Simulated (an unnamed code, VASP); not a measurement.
## Two plane-wave programs on BaTiO3

The input INCAR:

```
SYSTEM = BaTiO3
ALGO = Normal
EDIFF = 1E-6
ENCUT = 1340
GGA = PE
GGA_COMPAT = .FALSE.
ISIF = 2
ISMEAR = 0
LASPH = .TRUE.
LCHARG = .FALSE.
LREAL = .FALSE.
LWAVE = .FALSE.
NBANDS = 28
NELM = 120
PREC = Accurate
SIGMA = 0.1
```

KPOINTS

```
k-points
0
G
  4 4 4
  0 0 0
```

POSCAR

```
BaTiO3
1.0
    3.9833338700      0.0000000000      0.0000000000
    0.0000000000      2.8625951084      2.8753395310
    0.0000000000     -2.8625951084      2.8753395310
Ba Ti O
1 1 3
Direct
    0.0000000000      0.0034138500      0.0034138500
    0.5000000000      0.5185038200      0.5185038200
    0.5000000000      0.9784256700      0.4913519000
    0.5000000000      0.4913519000      0.9784256700
    0.0000000000      0.4882047600      0.4882047600
```

Input for the unnamed code:

```yaml
crystal:
  lattice:
    - [3.98333387, 0.0, 0.0]
    - [0.0, 2.8625951084, 2.875339531]
    - [0.0, -2.8625951084, 2.875339531]
  atoms:
    - { symbol: Ba, position: [0.0, 0.00341385, 0.00341385] }
    - { symbol: Ti, position: [0.5, 0.51850382, 0.51850382] }
    - { symbol: O, position: [0.5, 0.97842567, 0.4913519] }
    - { symbol: O, position: [0.5, 0.4913519, 0.97842567] }
    - { symbol: O, position: [0.0, 0.48820476, 0.48820476] }
basis:
  ecutwfc: 420
kpoints:
  mp_grid: { grid: [4, 4, 4] }
hamiltonian:
  xc: pbe
scf:
  occupations: { method: gaussian, width: 0.1 }
output:
  forces: true
  stress: true
  eigenvalues: true
```

Alike in both runs: task single point; functional PBE; k mesh 4 × 4 × 4; occupations gaussian, width 0.1 eV; no spin polarisation.

```csv
,VASP,unnamed code
version,VASP 6.6.1,unnamed code
potentials or method,"VASP PAW PBE potentials, release 64 (Ba_sv, Ti_sv, O_h)","scalar-relativistic, plane waves, PAW"
plane-wave cutoff (eV),1340,420
valence electrons in the cell,40,40
```

The unnamed code gave:

```
gap on the k mesh at the Fermi level (eV)                     : 2.20
least direct gap on the mesh (eV)                             : 2.58
pressure (GPa)                                                : 1.4
traceless stress, the component that is largest in VASP (GPa) : 0.06
rms of the force components (eV/Å)                            : 0.062
```

Problem. What did VASP give for the same quantities?

Solution. gap on the k mesh at the Fermi level (eV): 2.15; least direct gap on the mesh (eV): 2.57; pressure (GPa): 2.7; traceless stress, the component that is largest in VASP (GPa): -0.07; rms of the force components (eV/Å): 0.048.

Atom by atom the forces differ by 0.017 eV/Å (rms over components).

Neither program's run includes spin-orbit coupling.

Time and hardware:

|  | unnamed code | VASP |
| --- | --- | --- |
| wall time | 1.2 s | not given |
| run on | 8 threads | 1 core |
| processor | Arm Neoverse V1 | Intel Xeon Platinum 8375C (Ice Lake) |
| launch command | `dft run input.yaml --threads 8 --pin off --max-ram 16384MiB --backend cpu --events-out ev --progress --plain --runs-dir out` | `mpirun -np 1 vasp_std > vasp.out` |

Each time is that of a single run on a shared host, so it is rough. A time includes anything else that the run computed. The unnamed code was a development build. These times show the scale of the cost.
